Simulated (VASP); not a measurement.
**HfPtSe2S2 (an interface model): single point with PBE+D3(BJ)**

The system is HfPtSe2S2 (an interface model).

```
S Hf Se Pt
1.0
     3.66239    0.00000    0.00000
    -1.83119    3.17172    0.00000
     0.00000    0.00000   23.70000
S Hf Se Pt
2 1 2 1
Cartesian
  0.0000 2.1145 7.6182
  1.8312 1.0572 10.4850
  0.0000 0.0000 9.0510
  0.0000 0.0000 13.4347
  1.8312 1.0572 16.1269
  0.0000 2.1145 14.7742
```

| Quantity | Value |
| --- | --- |
| Program | VASP 6.6.1 |
| Task | single point |
| Functional | PBE |
| Dispersion | D3(BJ) |
| Potentials or basis | VASP PAW PBE potentials, release 64 (S, Hf_pv, Se, Pt) |
| Cutoff | 400 eV |
| k mesh | 12 × 12 × 1 |
| Occupations | gaussian, width 0.04 eV |
| Spin | no spin polarisation |
| Dipole correction | yes |
| Further INCAR settings | ALGO = Normal; EDIFF = 1e-06; NBANDS = 31; NELMDL = -8 |

- Largest force: 0.065 eV/Å
- Band gap on the k mesh: 0.37 eV (least direct gap 1.09 eV)
- Dispersion energy per atom: -0.321 eV

Forces on the atoms (eV/Å):
```
S    0.000  0.000  0.065
S    0.000  0.000 -0.065
Hf   0.000  0.000  0.000
Se   0.000  0.000 -0.002
Se   0.000  0.000  0.001
Pt   0.000  0.000  0.001
```

Levels at points of the mesh, in eV from the valence-band top:
| k point | band 20 | band 21 | band 22 | band 23 | band 24 | band 25 |
| --- | --- | --- | --- | --- | --- | --- |
| (0.00, 0.00, 0.00) | -0.45 | -0.01 | -0.01 | 1.12 | 1.12 | 1.91 |
| (0.50, 0.00, 0.00) | -1.99 | -1.78 | -1.53 | 0.37 | 2.39 | 2.63 |

Run time: 3.7 min on 1 thread of Intel Xeon 8481C, with other jobs on the host, peak memory 0.36 GiB.

Caveat: spin-orbit coupling is left out, which moves the levels of the heavy elements.
